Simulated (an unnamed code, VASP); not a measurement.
# CsCl in VASP and in the unnamed code

Contents of INCAR:

```
SYSTEM = CsCl
  PREC = Accurate
  ENCUT = 500
  EDIFF = 1E-6
  ISMEAR = 0
  SIGMA = 0.1
  LREAL = .FALSE.
  LASPH = .TRUE.
  NELM = 120
  ALGO = Normal
  ISIF = 2
  LWAVE = .FALSE.
  LCHARG = .FALSE.
  GGA = PE
  NBANDS = 15
  GGA_COMPAT = .FALSE.
```

The input KPOINTS:

```
Automatic mesh
0
G
  6 6 6
  0 0 0
```

The input POSCAR:

```
CsCl
1.0
    0.0000000000      3.2263867660      3.2263867660
    3.2263867660      0.0000000000      3.2263867660
    3.2263867660      3.2263867660      0.0000000000
Cs Cl
1 1
Direct
    0.0000000000      0.0000000000      0.0000000000
    0.5000000000      0.5000000000      0.5000000000
```

Input for the unnamed code:

```yaml
crystal:
  lattice:
    - [0.0, 3.226386766, 3.226386766]
    - [3.226386766, 0.0, 3.226386766]
    - [3.226386766, 3.226386766, 0.0]
  atoms:
    - { symbol: Cs, position: [0.0, 0.0, 0.0] }
    - { symbol: Cl, position: [0.5, 0.5, 0.5] }
basis:
  ecutwfc: 420
kpoints:
  mp_grid: { grid: [6, 6, 6] }
hamiltonian:
  xc: pbe
scf:
  occupations: { method: gaussian, width: 0.1 }
output:
  forces: true
  stress: true
  eigenvalues: true
```

Alike in both runs: task single point; functional PBE; k mesh 6 × 6 × 6; occupations gaussian, width 0.1 eV; no spin polarisation.

```csv
,VASP,unnamed code
version,VASP 6.6.1,unnamed code
potentials or method,"VASP PAW PBE potentials, release 64 (Cs_sv, Cl), cutoff 500 eV","scalar-relativistic, plane waves, PAW"
valence electrons in the cell,16,16
```

```tsv
	VASP	unnamed code	unnamed code less VASP
gap on the k mesh at the Fermi level (eV)	4.88	4.88	+0.006
least direct gap on the mesh (eV)	4.88	4.88	+0.006
pressure (GPa)	7.0	6.9	-0.07
```

Neither program's run includes spin-orbit coupling.

Run times:

|  | VASP | unnamed code |
| --- | --- | --- |
| wall time | not given | 0.97 s |
| run on | 1 core | 1 thread |
| processor | Intel Xeon Platinum 8375C (Ice Lake) | not recorded |
| launch command | `mpirun -np 1 vasp_std > vasp.out` | `dft run input.yaml --threads 1 --pin off --max-ram 1331MiB --backend cpu --events-out ev --progress --plain --runs-dir out` |

Each time is that of a single run on a shared host, so it is rough. A run may also have computed things that aren't shown. The unnamed code was a development build.
